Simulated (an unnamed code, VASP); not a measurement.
**SnO: VASP beside the unnamed code**

The input INCAR:

```
SYSTEM = SnO
ALGO = Normal
EDIFF = 1E-6
ENCUT = 520
GGA = PE
ISIF = 2
ISMEAR = 0
LASPH = .True.
LCHARG = .False.
LREAL = .False.
LWAVE = .False.
NBANDS = 28
NELM = 80
PREC = Accurate
SIGMA = 0.05
```

File KPOINTS:

```
k-points
0
Gamma
  10 10 8
  0 0 0
```

File POSCAR:

```
SnO
1.0
    3.8671579472      0.0000000000      0.0000000000
    0.0000000000      3.8671579472      0.0000000000
    0.0000000000      0.0000000000      5.0719346970
Sn O
2 2
Direct
   -0.0646469587      0.4353530413      0.2284856918
    0.5646469587      0.0646469587      0.7715143082
    0.0069648620     -0.0069648620      0.0000000000
    0.4930351380      0.5069648620      0.0000000000
```

Input for the unnamed code:

```yaml
crystal:
  lattice:
    - [3.8671579472, 0.0, 0.0]
    - [0.0, 3.8671579472, 0.0]
    - [0.0, 0.0, 5.071934697]
  atoms:
    - { symbol: Sn, position: [-0.0646469587, 0.4353530413, 0.2284856918] }
    - { symbol: Sn, position: [0.5646469587, 0.0646469587, 0.7715143082] }
    - { symbol: O, position: [0.006964862, -0.006964862, 0.0] }
    - { symbol: O, position: [0.493035138, 0.506964862, 0.0] }
basis:
  ecutwfc: 520.0
kpoints:
  mp_grid: { grid: [10, 10, 8] }
hamiltonian:
  xc: pbe
  pseudopotentials: { kind: paw, paw: { folder: soft_1 } }
scf:
  occupations: { method: gaussian, width: 0.05 }
output:
  forces: true
  stress: true
  eigenvalues: true
```

Change from the starting cell: mode 4 frozen in at -0.250 Å and mode 5 at -0.250 Å (largest displacements).

Alike in both runs: task single point; functional PBE; k mesh 10 × 10 × 8; occupations gaussian, width 0.05 eV; no spin polarisation.

```csv
,VASP,unnamed code
version,VASP 6.6.1,unnamed code
potentials or method,"VASP PAW PBE potentials, release 64 (Sn_d, O)","scalar-relativistic, plane waves, PAW"
plane-wave cutoff (eV),520,520
valence electrons in the cell,40,40
```

VASP gave:

| Quantity | Value |
| --- | --- |
| gap on the k mesh at the Fermi level (eV) | 0.64 |
| least direct gap on the mesh (eV) | 1.75 |
| pressure (GPa) | 5.4 |
| traceless stress, the component that is largest in VASP (GPa) | 5.47 |
| rms of the force components (eV/Å) | 0.945 |

What did the unnamed code give for the same quantities?

gap on the k mesh at the Fermi level (eV): 0.64; least direct gap on the mesh (eV): 1.78; pressure (GPa): 5.2; traceless stress, the component that is largest in VASP (GPa): 5.29; rms of the force components (eV/Å): 0.904.

Atom by atom the forces differ by 0.051 eV/Å (rms over components). The functional is the same, so the differences come from potentials, cutoffs and numerics.

Time and hardware:

- unnamed code: 30 s of wall time on 1 thread of an Intel Xeon Platinum 8259CL (Skylake/Cascade Lake), started by `dft run input.yaml --threads 1 --pin off --max-ram 2048MiB --backend cpu --events-out ev --progress --plain --runs-dir out`.

Each time is that of a single run on a shared host, so it is rough. A time includes anything else that the run computed. The unnamed code was a development build. These times show the scale of the cost.
